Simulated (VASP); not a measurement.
A run of VASP 6.6.1:

The input INCAR:

```
PREC = Accurate ; ENCUT = 500
EDIFF = 1E-6 ; ISMEAR = -1
SIGMA = 0.1 ; LREAL = False
LASPH = True ; NELM = 120
ALGO = Normal ; ISIF = 2
LWAVE = False ; LCHARG = False
GGA = PS ; NBANDS = 13
GGA_COMPAT = False
```

File KPOINTS:

```
Automatic mesh
0
Gamma
  4 4 4
```

File POSCAR:

```
AlIr
1.0
    2.9945500000      0.0000000000      0.0000000000
    0.0000000000      2.9945500000      0.0000000000
    0.0000000000      0.0000000000      2.9945500000
Al Ir
1 1
Direct
   -0.0016239846     -0.0117847538      0.0001537989
    0.5002279590      0.5016542282      0.4999784112
```

Potentials or basis: VASP PAW PBE potentials, release 64 (Al, Ir).

Run with:

```console
$ cat potpaw_PBE.64/Al/POTCAR potpaw_PBE.64/Ir/POTCAR > POTCAR
$ mpirun -np 1 vasp_std > vasp.out
```

Hardware: 1 thread of Intel Xeon 8259CL, on a shared host.

Task: Estimate the wall time of this run.

Result: Run time: 10 s on 1 thread of Intel Xeon 8259CL (shared host), peak memory 0.15 GiB. Counts: scf iterations 11, k points 36.
